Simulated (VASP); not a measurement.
# Si (Fd-3m) in VASP: single point with PBE

Aim: the single point of Si with PBE.

All numbers are computed with VASP 6.6.1; they aren't measurements. Logs are shortened: lines on timing, memory, paths and dates and some standing lists are left out, and cuts for length are marked.

### Step 1. The cell of the first run

The structure is cubic, space group Fd-3m (No. 227). The conventional cell has a = 5.524 Å, b = 5.524 Å, c = 5.524 Å, α = 90.00°, β = 90.00°, γ = 90.00°. Si (site symmetry -43m) has 4 Si at 2.39 Å within 3.2 Å.

### Step 2. Single point, PBE (21.07 Å³/atom)

Contents of INCAR:

```
SYSTEM = Si
PREC = Accurate
ENCUT = 500
EDIFF = 1E-6
ISMEAR = 0
SIGMA = 0.02
LREAL = .FALSE.
LASPH = .TRUE.
NELM = 120
ALGO = Normal
ISIF = 2
LWAVE = .FALSE.
LCHARG = .FALSE.
GGA = PE
NBANDS = 11
GGA_COMPAT = .FALSE.
```

Contents of KPOINTS:

```
regular mesh
0
G
  10 10 10
  0 0 0
```

Contents of POSCAR:

```
Si
1.0
    0.0000000000      2.7618747061      2.7618747061
    2.7618747061      0.0000000000      2.7618747061
    2.7618747061      2.7618747061      0.0000000000
Si
2
Direct
    0.7500000000      0.7500000000      0.7500000000
    0.5000000000      0.5000000000      0.5000000000
```

Potentials or basis: VASP PAW PBE potentials, release 64 (Si).

On the command line:

```sh
> cat potpaw_PBE.64/Si/POTCAR > POTCAR
> mpirun -np 1 vasp_std > vasp.out
```

OUTCAR:

```text
SYSTEM = Si
   PREC = Accurate
   ENCUT = 500
   EDIFF = 1E-6
   ISMEAR = 0
   LREAL = .FALSE.
   LASPH = .TRUE.
   NELM = 120
   ISIF = 2
   GGA = PE

 ion  position               nearest neighbor table
   1  0.750  0.750  0.750-   2 2.39   2 2.39   2 2.39   2 2.39
   2  0.500  0.500  0.500-   1 2.39   1 2.39   1 2.39   1 2.39

  LATTYP: Found a face centered cubic cell.
 ALAT       =     5.5237494122

  Lattice vectors:

 A1 = (   0.0000000000,   2.7618747061,   2.7618747061)
 A2 = (   2.7618747061,   0.0000000000,   2.7618747061)
 A3 = (   2.7618747061,   2.7618747061,   0.0000000000)

Analysis of symmetry for initial positions (statically):
=====================================================================
 Subroutine PRICEL returns:
 Original cell was already a primitive cell.

 Routine SETGRP: Setting up the symmetry group for a
 face centered cubic supercell.

 Subroutine GETGRP returns: Found 48 space group operations
 (whereof 24 operations were pure point group operations)
 out of a pool of 48 trial point group operations.

The static configuration has the point symmetry T_d .
 The point group associated with its full space group is O_h .

Analysis of symmetry for dynamics (positions and initial velocities):
=====================================================================
 Subroutine PRICEL returns:
 Original cell was already a primitive cell.

 Routine SETGRP: Setting up the symmetry group for a
 face centered cubic supercell.

 Subroutine GETGRP returns: Found 48 space group operations
 (whereof 24 operations were pure point group operations)
 out of a pool of 48 trial point group operations.

The dynamic configuration has the point symmetry T_d .
 The point group associated with its full space group is O_h .

 Subroutine INISYM returns: Found 48 space group operations
 (whereof 24 operations are pure point group operations),
 and found     1 'primitive' translations

----------------------------------------------------------------------------------------

                                     Primitive cell

  volume of cell :      42.1349

  direct lattice vectors                    reciprocal lattice vectors
     0.000000000  2.761874706  2.761874706    -0.181036453  0.181036453  0.181036453
     2.761874706  0.000000000  2.761874706     0.181036453 -0.181036453  0.181036453
     2.761874706  2.761874706  0.000000000     0.181036453  0.181036453 -0.181036453

  length of vectors
     3.905880667  3.905880667  3.905880667     0.313564334  0.313564334  0.313564334

  position of ions in fractional coordinates (direct lattice)
     0.750000000  0.750000000  0.750000000
     0.500000000  0.500000000  0.500000000

  ion indices of the primitive-cell ions
   primitive index   ion index
                 1           1
                 2           2

----------------------------------------------------------------------------------------

 KPOINTS: regular mesh

Automatic generation of k-mesh.
 Grid dimensions read from file:
 generate k-points for:   10   10   10

 Generating k-lattice:

  Cartesian coordinates                     Fractional coordinates (reciprocal lattice)
    -0.018103645  0.018103645  0.018103645     0.100000000  0.000000000  0.000000000
     0.018103645 -0.018103645  0.018103645     0.000000000  0.100000000  0.000000000
     0.018103645  0.018103645 -0.018103645     0.000000000  0.000000000  0.100000000

  Length of vectors
     0.031356433  0.031356433  0.031356433

  Shift w.r.t. Gamma in fractional coordinates (k-lattice)
     0.000000000  0.000000000  0.000000000

 Subroutine IBZKPT returns following result:
 ===========================================

 Found     47 irreducible k-points:

 Following reciprocal coordinates:
            Coordinates               Weight
  0.000000  0.000000  0.000000      1.000000
  0.100000  0.000000  0.000000      8.000000
  0.200000  0.000000  0.000000      8.000000
  0.300000  0.000000  0.000000      8.000000
  0.400000  0.000000  0.000000      8.000000
  0.500000  0.000000  0.000000      4.000000
[... 16 lines left out ...]
  0.300000  0.300000  0.000000      6.000000
  0.400000  0.300000  0.000000     24.000000
 [... further k-points ...]
   k-points           NKPTS =     47   k-points in BZ     NKDIM =     47   number of bands    NBANDS=     11
   number of dos      NEDOS =    301   number of ions     NIONS =      2
   total plane-waves  NPLWV =  21952
   dimension x,y,z NGX =    28 NGY =   28 NGZ =   28
   dimension x,y,z NGXF=    56 NGYF=   56 NGZF=   56
   ions per type =               2
   NGX,Y,Z   is equivalent  to a cutoff of  11.92, 11.92, 11.92 a.u.
   NGXF,Y,Z  is equivalent  to a cutoff of  23.84, 23.84, 23.84 a.u.
 SYSTEM =  Si
   PREC   = accura    normal or accurate (medium, high low for compatibility)
   ISTART =      0    job   : 0-new  1-cont  2-samecut
   ICHARG =      2    charge: 1-file 2-atom 10-const
   ISPIN  =      1    spin polarized calculation?
   LNONCOLLINEAR =      F non collinear calculations
   LSORBIT =      F    spin-orbit coupling
   LASPH  =      T    aspherical Exc in radial PAW
   ENCUT  =  500.0 eV  36.75 Ry    6.06 a.u.   7.12  7.12  7.12*2*pi/ulx,y,z
   NELM   =    120;   NELMIN=  2; NELMDL= -5     # of ELM steps
   EDIFF  = 0.1E-05   stopping-criterion for ELM
   LREAL  =      F    real-space projection
   EDIFFG = 0.1E-04   stopping-criterion for IOM
   NSW    =      0    number of steps for IOM
   IBRION =     -1    ionic relax: 0-MD 1-quasi-New 2-CG
   NFREE  =      0    steps in history (QN), initial steepest desc. (CG)
   ISIF   =      2    stress and relaxation
   ISYM   =      2    0-nonsym 1-usesym 2-fastsym
   POTIM  = 0.5000    time-step for ionic-motion
   TEBEG  =    0.0;   TEEND  =   0.0 temperature during run
   PSTRESS=    0.0 pullay stress
   NELECT =       8.0000    total number of electrons
   NUPDOWN=      -1.0000    fix difference up-down
   EMIN   =  10.00;   EMAX   =-10.00  energy-range for DOS
   EFERMI =   0.00;   METHOD = LEGACY
   ISMEAR =     0;   SIGMA  =   0.02  broadening in eV -4-tet -1-fermi 0-gaus
   EFERMI_NEDOS =   21; number of points for ismear=-14 and -15
   IALGO  =     38    algorithm
   IMIX   =      4    mixing-type and parameters
     AMIX     =   0.40;   BMIX     =  1.00
     AMIX_MAG =   1.60;   BMIX_MAG =  1.00
  volume/ion in A,a.u.               =      21.07       142.17
  Fermi-wavevector in a.u.,A,eV,Ry     =   0.940930  1.778101 12.045920  0.885350
  Thomas-Fermi vector in A             =   2.068391
   LORBIT       =      0    0 simple, 1 ext, 2 COOP (PROOUT), +10 PAW based schemes
   GGA     = PE    functional components
   LHFCALC =     F    Hartree Fock is set to
   AEXX    =    0.0000 exact exchange contribution
   IVDW    =     0    specifies the selected vdW correction
   LEPSILON=     F    determine dielectric tensor
   LRPA    =     F    only Hartree local field effects (RPA)
 non-spin polarized calculation
 Gauss-broadening in eV      SIGMA  =   0.02
  energy-cutoff  :      500.00
  volume of cell :       42.13
 maximum number of plane-waves:      1090
   NGX = 15   NGY = 15   NGZ = 15

 number of electron       7.9999999 magnetization

 Free energy of the ion-electron system (eV)
  ---------------------------------------------------
  ext. energy  EPLUGINS =         0.00000000
  ---------------------------------------------------
  free energy    TOTEN  =       -10.83920196 eV

  energy without entropy =      -10.83920196  energy(sigma->0) =      -10.83920196

 E-fermi :   5.4519     XC(G=0):  -9.2108

 val. band max:        5.3219381612   @ k =   0.0000   0.0000   0.0000
 cond. band min:       5.9891252093   @ k =   0.4000   0.4000   0.0000
 fundamental gap:      0.6671870480
 Fermi energy:         5.4518542563

 k-point     1 :       0.0000    0.0000    0.0000
  band No.  band energies     occupation
      1      -6.2926      2.00000
      2       5.3219      2.00000
      3       5.3219      2.00000
      4       5.3219      2.00000
      5       7.8654      0.00000
      6       7.8654      0.00000
      7       7.8654      0.00000
      8       8.1177      0.00000
      9      13.0145      0.00000
     10      13.0145      0.00000
     11      13.0832      0.00000

 k-point     2 :       0.1000    0.0000    0.0000
  band No.  band energies     occupation
      1      -6.1673      2.00000
      2       4.1794      2.00000
      3       5.1342      2.00000
      4       5.1342      2.00000
      5       7.7540      0.00000
      6       8.1424      0.00000
      7       8.1424      0.00000
      8       9.1730      0.00000
      9      12.6738      0.00000
     10      12.6738      0.00000
     11      13.6012      0.00000

 k-point     3 :       0.2000    0.0000    0.0000
  band No.  band energies     occupation
      1      -5.7979      2.00000
      2       2.3709      2.00000
      3       4.7698      2.00000
      4       4.7698      2.00000
      5       7.3693      0.00000
      6       8.6358      0.00000
      7       8.6358      0.00000
      8      10.9540      0.00000
      9      12.3678      0.00000
     10      12.3678      0.00000
     11      14.2891      0.00000

 k-point     4 :       0.3000    0.0000    0.0000
  band No.  band energies     occupation
      1      -5.2116      2.00000
      2       0.6527      2.00000
      3       4.4462      2.00000
      4       4.4462      2.00000
      5       7.0051      0.00000
      6       8.8310      0.00000
      7       8.8310      0.00000
      8      12.6136      0.00000
      9      12.8664      0.00000
     10      12.8664      0.00000
     11      14.0268      0.00000
[... 239 lines left out ...]
 k-point    22 :      -0.2000    0.2000    0.0000
  band No.  band energies     occupation
      1      -5.0048      2.00000
      2       0.9093      2.00000
      3       2.4792      2.00000
      4       4.5096      2.00000
      5       8.1027      0.00000
      6       9.2433      0.00000
      7       9.5311      0.00000
      8      10.8542      0.00000
      9      11.4748      0.00000
     10      15.7123      0.00000
     11      15.7494      0.00000

 k-point    23 :       0.3000    0.3000    0.0000
  band No.  band energies     occupation
      1      -4.8107      2.00000
      2       0.9277      2.00000
      3       3.2027      2.00000
      4       3.2027      2.00000
      5       6.2471      0.00000
      6       7.7823      0.00000
      7      11.7754      0.00000
      8      11.7754      0.00000
      9      13.9205      0.00000
     10      14.6934      0.00000
     11      17.4165      0.00000

 k-point    24 :       0.4000    0.3000    0.0000
  band No.  band energies     occupation
      1      -4.2260      2.00000
      2      -0.0366      2.00000
      3       2.6122      2.00000
      4       3.0055      2.00000
      5       6.4334      0.00000
      6       7.6121      0.00000
      7      12.0316      0.00000
      8      12.2069      0.00000
      9      15.5382      0.00000
     10      15.6429      0.00000
     11      17.1404      0.00000

 [... further k-points ...]
[... 5 lines left out ...]
  --------------------------------------------------------------------------------------
  -------------------------------------------------------------------------------------
  Total       -0.6589245     -0.6589245     -0.6589245     -0.0000000     -0.0000000     -0.0000000
  in kB      -25.0555727    -25.0555727    -25.0555727     -0.0000000     -0.0000000     -0.0000000
  external PRESSURE =     -25.0555727 kB  Pullay stress =       0.0000000 kB

 VOLUME and BASIS-vectors are now :
 -----------------------------------------------------------------------------
  energy-cutoff  :      500.00
  volume of cell :       42.13
      direct lattice vectors                 reciprocal lattice vectors
     0.000000000  2.761874706  2.761874706    -0.181036453  0.181036453  0.181036453
     2.761874706  0.000000000  2.761874706     0.181036453 -0.181036453  0.181036453
     2.761874706  2.761874706  0.000000000     0.181036453  0.181036453 -0.181036453

 POSITION                                       TOTAL-FORCE (eV/Angst)
 -----------------------------------------------------------------------------------
      4.14281      4.14281      4.14281        -0.000000      0.000000      0.000000
      2.76187      2.76187      2.76187         0.000000      0.000000      0.000000
 -----------------------------------------------------------------------------------
    total drift:                                0.000000      0.000000     -0.000000

  FREE ENERGIE OF THE ION-ELECTRON SYSTEM (eV)
  ---------------------------------------------------
  free  energy   TOTEN  =       -10.8392019558 eV

  energy  without entropy=      -10.8392019558  energy(sigma->0) =      -10.83920196
```

Run time: 17 s. Hardware: 1 thread of Intel Xeon 8481C, shared host; peak memory 0.15 GiB.

Results:

- Free energy: -10.8392 eV
- Pressure: -2.5 GPa
- Band gap on the k mesh: 0.67 eV (least direct gap 2.51 eV)

A k mesh can miss the band edges.
